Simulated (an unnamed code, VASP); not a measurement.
# Two plane-wave programs on Cu2H3

Contents of INCAR:

```
SYSTEM = Cu2H3
PREC = Accurate ; ENCUT = 600
EDIFF = 1E-6 ; ISMEAR = 0
SIGMA = 0.1 ; LREAL = .FALSE.
LASPH = .TRUE. ; NELM = 100
ALGO = Fast ; ISIF = 3
LWAVE = .FALSE. ; LCHARG = .FALSE.
GGA = PE ; IBRION = 2
NSW = 100 ; EDIFFG = -0.01
```

Contents of KPOINTS:

```
regular mesh
0
G
  14 8 8
  0 0 0
```

Contents of POSCAR:

```
Cu2H3
1.0
    2.7719914269      0.0000000000      0.0000000000
    0.0000000000      4.8145334129      0.0000000000
    0.0000000000      0.0000000000      4.9632700273
Cu H
2 3
Direct
    0.5000000000      0.5000000000      0.5000000000
    0.5000000000      0.0000000000      0.5000000000
    0.0000000000      0.0000000000      0.5000000000
    0.5000000000      0.0000000000      0.0000000000
    0.0000000000      0.0000000000      0.0000000000
```

Input for the unnamed code:

```yaml
crystal:
  lattice:
    - [2.7719914269, 0.0, 0.0]
    - [0.0, 4.8145334129, 0.0]
    - [0.0, 0.0, 4.9632700273]
  atoms:
    - { symbol: Cu, position: [0.5, 0.5, 0.5] }
    - { symbol: Cu, position: [0.5, 0.0, 0.5] }
    - { symbol: H, position: [0.0, 0.0, 0.5] }
    - { symbol: H, position: [0.5, 0.0, 0.0] }
    - { symbol: H, position: [0.0, 0.0, 0.0] }
basis:
  ecutwfc: 420
kpoints:
  mp_grid: { grid: [14, 8, 8] }
hamiltonian:
  xc: pbe
scf:
  occupations: { method: gaussian, width: 0.1 }
output:
  forces: true
  stress: true
  eigenvalues: true
relax:
  adjacent_minimum: "off"
  f_tol: 0.01
  max_steps: 80
  cell: { stress_tol: 0.05 }
```

Change from the starting cell: species swapped into the Zr3Cd2 type (Pmmm, No. 47).

Alike in both runs: task relaxation of cell and atoms; functional PBE; k mesh 14 × 8 × 8; occupations gaussian, width 0.1 eV; no spin polarisation.

```csv
,VASP,unnamed code
version,VASP 6.6.1,unnamed code
potentials or method,"VASP PAW PBE potentials, release 64 (Cu, H)","scalar-relativistic, plane waves, PAW"
plane-wave cutoff (eV),600,420
valence electrons in the cell,25,41
```

|  | VASP | unnamed code | unnamed code less VASP |
| --- | --- | --- | --- |
| gap on the k mesh at the Fermi level, each at its own relaxed structure (eV) | none | none | - |
| relaxed volume (Å³/atom) | 14.02 | 14.02 | +0.004 |
| relaxed length of the cell vector where the two differ most in proportion (Å) | 5.253 | 5.265 | +0.0122 |

A gap of «none» marks a metal or a gap that the smearing closes. VASP's potentials hold 25 valence electrons a cell and the unnamed code's 41, so a difference there can come from the potentials and not from the codes.

Run times:

- unnamed code: 142 s of wall time on 1 thread of an Arm Neoverse V2, started by `dft run input.yaml --threads 1 --pin off --max-ram 2560MiB --backend cpu --events-out ev --progress --plain --runs-dir out`.

Each time is that of a single run on a host shared with other jobs, which can slow it. The unnamed code's time covers its whole relaxation, of 9 steps. The unnamed code was a development build. These times show the scale of the cost.
